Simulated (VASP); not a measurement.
# NiSeO in VASP: further runs

NiSeO is run at these levels: r2SCAN; tasks: single point.

All numbers are computed with VASP 6.6.1; they aren't measurements. Logs are shortened: lines on timing, memory, paths and dates and some standing lists are left out, and cuts for length are marked.

### Step 1. The cell of the first run

The cell holds a slab with vacuum, 3 atoms: a = 2.868 Å, b = 2.868 Å, c = 30.558 Å, α = 90.00°, β = 90.00°, γ = 120.00°.

### Step 2. Single point, r2SCAN

POSCAR

```
NiSeO
1.0
    2.8675547883      0.0000000000      0.0000000000
   -1.4337773941      2.4833752934      0.0000000000
    0.0000000000      0.0000000000     30.5579161556
Ni O Se
1 1 1
Direct
    0.3333333333      0.6666666667      0.3155597598
    0.6666666667      0.3333333333      0.3392090696
    0.6666666667      0.3333333333      0.2287992733
```

INCAR.step1

```
PREC = Accurate
ENCUT = 520
ISMEAR = -1
SIGMA = 0.02
LREAL = False
LASPH = True
NELM = 60
LDIPOL = True
IDIPOL = 3
DIPOL = 0.5 0.5 0.295
NBANDS = 18
GGA = PE
ALGO = Normal
EDIFF = 1E-4
LWAVE = True
LCHARG = False
```

INCAR.step2

```
PREC = Accurate
ENCUT = 520
EDIFF = 1E-6
ISMEAR = -1
SIGMA = 0.02
LREAL = False
LASPH = True
NELM = 60
ALGO = Normal
ISIF = 2
LWAVE = False
LCHARG = False
LDIPOL = True
IDIPOL = 3
DIPOL = 0.5 0.5 0.295
METAGGA = R2SCAN
LMIXTAU = True
NBANDS = 18
ISTART = 1
```

KPOINTS

```
Automatic mesh
0
Gamma
  12 12 1
```

Potentials or basis: VASP PAW PBE potentials, release 64 (Ni, O, Se).

Started as:

```
$ cat potpaw_PBE.64/Ni/POTCAR potpaw_PBE.64/O/POTCAR potpaw_PBE.64/Se/POTCAR > POTCAR
$ cp INCAR.step1 INCAR
$ mpirun -np 1 vasp_std > vasp.out
$ cp INCAR.step2 INCAR
$ mpirun -np 1 vasp_std > vasp.out
```

OUTCAR:

```text
PREC = Accurate
   ENCUT = 520
   EDIFF = 1E-6
   ISMEAR = -1
   LREAL = False
   LASPH = True
   NELM = 60
   ISIF = 2
   METAGGA = R2SCAN
   ISTART = 1

 ion  position               nearest neighbor table
   1  0.333  0.667  0.316-   2 1.81   2 1.81   2 1.81
   2  0.667  0.333  0.339-   1 1.81   1 1.81   1 1.81
   3  0.667  0.333  0.229-

  LATTYP: Found a hexagonal cell.
 ALAT       =     2.8675547883
 C/A-ratio  =    10.6564367245

  Lattice vectors:

 A1 = (   2.8675547883,   0.0000000000,   0.0000000000)
 A2 = (  -1.4337773941,   2.4833752934,   0.0000000000)
 A3 = (   0.0000000000,   0.0000000000,  30.5579161556)

Analysis of symmetry for initial positions (statically):
=====================================================================
 Subroutine PRICEL returns:
 Original cell was already a primitive cell.

 Routine SETGRP: Setting up the symmetry group for a
 hexagonal supercell.

 Subroutine GETGRP returns: Found  6 space group operations
 (whereof  6 operations were pure point group operations)
 out of a pool of 24 trial point group operations.

The static configuration has the point symmetry C_3v.

Analysis of symmetry for dynamics (positions and initial velocities):
=====================================================================
 Subroutine PRICEL returns:
 Original cell was already a primitive cell.

 Routine SETGRP: Setting up the symmetry group for a
 hexagonal supercell.

 Subroutine GETGRP returns: Found  6 space group operations
 (whereof  6 operations were pure point group operations)
 out of a pool of 24 trial point group operations.

The dynamic configuration has the point symmetry C_3v.

 Subroutine INISYM returns: Found  6 space group operations
 (whereof  6 operations are pure point group operations),
 and found     1 'primitive' translations

----------------------------------------------------------------------------------------

                                     Primitive cell

  volume of cell :     217.6095

  direct lattice vectors                    reciprocal lattice vectors
     2.867554788  0.000000000  0.000000000     0.348729170  0.201338880  0.000000000
    -1.433777394  2.483375293  0.000000000     0.000000000  0.402677760  0.000000000
     0.000000000  0.000000000 30.557916156     0.000000000  0.000000000  0.032724745

  length of vectors
[... 81 lines left out ...]
   NSW    =      0    number of steps for IOM
   IBRION =     -1    ionic relax: 0-MD 1-quasi-New 2-CG
   NFREE  =      0    steps in history (QN), initial steepest desc. (CG)
   ISIF   =      2    stress and relaxation
   ISYM   =      2    0-nonsym 1-usesym 2-fastsym
   POTIM  = 0.5000    time-step for ionic-motion
   TEBEG  =    0.0;   TEEND  =   0.0 temperature during run
   PSTRESS=    0.0 pullay stress
   NELECT =      22.0000    total number of electrons
   NUPDOWN=      -1.0000    fix difference up-down
   EMIN   =  10.00;   EMAX   =-10.00  energy-range for DOS
   EFERMI =   0.00;   METHOD = LEGACY
   ISMEAR =    -1;   SIGMA  =   0.02  broadening in eV -4-tet -1-fermi 0-gaus
   EFERMI_NEDOS =   21; number of points for ismear=-14 and -15
   IALGO  =     38    algorithm
   IMIX   =      4    mixing-type and parameters
     AMIX     =   0.40;   BMIX     =  1.00
     AMIX_MAG =   1.60;   BMIX_MAG =  1.00
  volume/ion in A,a.u.               =      72.54       489.50
  Fermi-wavevector in a.u.,A,eV,Ry     =   0.762646  1.441192  7.913546  0.581629
  Thomas-Fermi vector in A             =   1.862153
   LORBIT       =      0    0 simple, 1 ext, 2 COOP (PROOUT), +10 PAW based schemes
   METAGGA = R2SCAN    functional components
   LHFCALC =     F    Hartree Fock is set to
   AEXX    =    0.0000 exact exchange contribution
   IVDW    =     0    specifies the selected vdW correction
   LEPSILON=     F    determine dielectric tensor
   LRPA    =     F    only Hartree local field effects (RPA)
 non-spin polarized calculation
  energy-cutoff  :      520.00
  volume of cell :      217.61
 maximum number of plane-waves:      5909
 NGX is ok and might be reduce to    24
   NGX = 11   NGY = 11   NGZ =113

 dipolmoment           0.000000      0.000000     -0.000515 electrons x Angstroem

 number of electron      21.9999990 magnetization

 dipolmoment           0.000000      0.000000      0.035095 electrons x Angstroem

 Free energy of the ion-electron system (eV)
  ---------------------------------------------------
  ext. energy  EPLUGINS =         0.00000000
  ---------------------------------------------------
  free energy    TOTEN  =       -32.30480469 eV

  energy without entropy =      -32.29946415  energy(sigma->0) =      -32.30213442

 E-fermi :  -4.1226     XC(G=0):  -2.5310

 val. band max:       -4.1815565447   @ k =   0.1667   0.0833   0.0000
 cond. band min:      -4.1161369149   @ k =   0.4167   0.1667   0.0000
 fundamental gap:      0.0654196298
 Fermi energy:        -4.1225959626

 k-point     1 :       0.0000    0.0000    0.0000
  band No.  band energies     occupation
      1     -25.0587      2.00000
      2     -19.8375      2.00000
      3     -10.2500      2.00000
      4     -10.1775      2.00000
      5     -10.1775      2.00000
      6      -8.5803      2.00000
[... 376 lines left out ...]
      5      -8.9035      2.00000
      6      -8.5090      2.00000
[... 10 lines left out ...]
     17       7.1582      0.00000
     18       7.6199      0.00000

------------------------ aborting loop because EDIFF is reached ----------------------------------------

 vacuum level on the upper side and lower side of the slab       (xc-potential included)         0.431        -0.446

  FORCE on cell =-STRESS in cart. coord.  units (eV):
  Direction    XX          YY          ZZ          XY          YZ          ZX
  --------------------------------------------------------------------------------------
  -------------------------------------------------------------------------------------
  Total        0.1891458      0.1891458      0.0344574      0.0000000      0.0000000     -0.0000000
  in kB        1.3926098      1.3926098      0.2536970      0.0000000      0.0000000     -0.0000000
  external PRESSURE =       1.0129722 kB  Pullay stress =       0.0000000 kB

 VOLUME and BASIS-vectors are now :
 -----------------------------------------------------------------------------
  energy-cutoff  :      520.00
  volume of cell :      217.61
      direct lattice vectors                 reciprocal lattice vectors
     2.867554788  0.000000000  0.000000000     0.348729170  0.201338880  0.000000000
    -1.433777394  2.483375293  0.000000000     0.000000000  0.402677760  0.000000000
     0.000000000  0.000000000 30.557916156     0.000000000  0.000000000  0.032724745

 POSITION                                       TOTAL-FORCE (eV/Angst)
 -----------------------------------------------------------------------------------
     -0.00000      1.65558      9.64285         0.000000     -0.000000     -0.065398
      1.43378      0.82779     10.36552        -0.000000      0.000000      0.072444
      1.43378      0.82779      6.99163        -0.000000      0.000000     -0.007046
 -----------------------------------------------------------------------------------
    total drift:                               -0.000014      0.000008      0.004429

  FREE ENERGIE OF THE ION-ELECTRON SYSTEM (eV)
  ---------------------------------------------------
  free  energy   TOTEN  =       -32.3048046857 eV

  energy  without entropy=      -32.2994641546  energy(sigma->0) =      -32.30213442

 vacuum level on the upper side and lower side of the slab         2.631         1.739
```

OUTCAR.step1:

```text
PREC = Accurate
   ENCUT = 520
   ISMEAR = -1
   LREAL = False
   LASPH = True
   NELM = 60
   GGA = PE
   EDIFF = 1E-4

[... 619 lines left out ...]
      1.43378      0.82779     10.36552        -0.000000      0.000000      0.397269
      1.43378      0.82779      6.99163        -0.000000      0.000000     -0.062021
 -----------------------------------------------------------------------------------
    total drift:                               -0.000001      0.000001      0.010734

  FREE ENERGIE OF THE ION-ELECTRON SYSTEM (eV)
  ---------------------------------------------------
  free  energy   TOTEN  =       -14.0310507258 eV

  energy  without entropy=      -14.0268927872  energy(sigma->0) =      -14.02897176

 vacuum level on the upper side and lower side of the slab         2.634         1.726
```

It took 8.6 min on 1 thread of Intel Xeon Platinum 8259CL at 2.50GHz (Skylake/Cascade Lake), shared host; peak memory 0.44 GiB.

What came out:

```yaml
Free_energy: -32.3048 eV
Largest_force: 0.072 eV/Å
Band_gap_on_the_k_mesh: zero (bands 11 and 12 overlap by 1.79 eV)
```

Forces in eV/Å, atoms in the order of the input:
```
Ni   0.000  0.000 -0.065
O    0.000  0.000  0.072
Se   0.000  0.000 -0.007
```

Caveat: the PAW data sets were made with another functional, which shifts forces and pressure a little; the run has no spin polarisation; semilocal functionals often make such compounds metallic where correlation or magnetic order opens a gap, which also shifts bond lengths.

### Step 3. Single point, r2SCAN

POSCAR is that of step 2.

INCAR.step1

```
SYSTEM = NiSeO
PREC = Accurate
ENCUT = 520
ISMEAR = -1
SIGMA = 0.02
LREAL = .False.
LASPH = .True.
NELM = 60
LDIPOL = .True.
IDIPOL = 3
DIPOL = 0.5 0.5 0.295
NBANDS = 18
GGA = PE
ALGO = Normal
EDIFF = 1E-4
LWAVE = .True.
LCHARG = .False.
```

INCAR.step2

```
SYSTEM = NiSeO
PREC = Accurate
ENCUT = 520
EDIFF = 1E-6
ISMEAR = -1
SIGMA = 0.02
LREAL = .False.
LASPH = .True.
NELM = 60
ALGO = Normal
ISIF = 2
LWAVE = .False.
LCHARG = .True.
LDIPOL = .True.
IDIPOL = 3
DIPOL = 0.5 0.5 0.295
METAGGA = R2SCAN
LMIXTAU = .True.
LELF = .True.
LVHAR = .True.
LVACPOTAV = .True.
NBANDS = 18
ISTART = 1
```

KPOINTS

```
Automatic mesh
0
Gamma
  12 12 1
  0 0 0
```

Potentials or basis: VASP PAW PBE potentials, release 64 (Ni, O, Se).

Started as:

```
$ cat potpaw_PBE.64/Ni/POTCAR potpaw_PBE.64/O/POTCAR potpaw_PBE.64/Se/POTCAR > POTCAR
$ cp INCAR.step1 INCAR
$ mpirun -np 1 vasp_std > vasp.out
$ cp INCAR.step2 INCAR
$ mpirun -np 1 vasp_std > vasp.out
```

OUTCAR:

```text
SYSTEM = NiSeO
   PREC = Accurate
   ENCUT = 520
   EDIFF = 1E-6
   ISMEAR = -1
   LREAL = .False.
   LASPH = .True.
   NELM = 60
   ISIF = 2
   METAGGA = R2SCAN
   ISTART = 1

 ion  position               nearest neighbor table
   1  0.333  0.667  0.316-   2 1.81   2 1.81   2 1.81
   2  0.667  0.333  0.339-   1 1.81   1 1.81   1 1.81
   3  0.667  0.333  0.229-

  LATTYP: Found a hexagonal cell.
 ALAT       =     2.8675547883
 C/A-ratio  =    10.6564367245

  Lattice vectors:

 A1 = (   2.8675547883,   0.0000000000,   0.0000000000)
[... 586 lines left out ...]
  Direction    XX          YY          ZZ          XY          YZ          ZX
  --------------------------------------------------------------------------------------
  -------------------------------------------------------------------------------------
  Total        0.1891458      0.1891458      0.0344574      0.0000000      0.0000000     -0.0000000
  in kB        1.3926098      1.3926098      0.2536970      0.0000000      0.0000000     -0.0000000
  external PRESSURE =       1.0129722 kB  Pullay stress =       0.0000000 kB

 VOLUME and BASIS-vectors are now :
 -----------------------------------------------------------------------------
  energy-cutoff  :      520.00
  volume of cell :      217.61
      direct lattice vectors                 reciprocal lattice vectors
     2.867554788  0.000000000  0.000000000     0.348729170  0.201338880  0.000000000
    -1.433777394  2.483375293  0.000000000     0.000000000  0.402677760  0.000000000
     0.000000000  0.000000000 30.557916156     0.000000000  0.000000000  0.032724745

 POSITION                                       TOTAL-FORCE (eV/Angst)
 -----------------------------------------------------------------------------------
     -0.00000      1.65558      9.64285         0.000000     -0.000000     -0.065398
      1.43378      0.82779     10.36552        -0.000000      0.000000      0.072444
      1.43378      0.82779      6.99163        -0.000000      0.000000     -0.007046
 -----------------------------------------------------------------------------------
    total drift:                               -0.000014      0.000008      0.004429

  FREE ENERGIE OF THE ION-ELECTRON SYSTEM (eV)
  ---------------------------------------------------
  free  energy   TOTEN  =       -32.3048046857 eV

  energy  without entropy=      -32.2994641546  energy(sigma->0) =      -32.30213442

 vacuum level on the upper side and lower side of the slab         2.638         1.746
```

It took 8.8 min on 1 thread of Intel Xeon Platinum 8259CL at 2.50GHz (Skylake/Cascade Lake), shared host; peak memory 0.44 GiB.

Results:

* Free energy: -32.3048 eV
* Largest force: 0.072 eV/Å
* Band gap on the k mesh: zero (bands 11 and 12 overlap by 1.79 eV)

Forces in eV/Å, atoms in the order of the input:
```
Ni   0.000  0.000 -0.065
O    0.000  0.000  0.072
Se   0.000  0.000 -0.007
```

Caveat: the PAW data sets were made with another functional, which shifts forces and pressure a little; the run has no spin polarisation; semilocal functionals often make such compounds metallic where correlation or magnetic order opens a gap, which also shifts bond lengths.
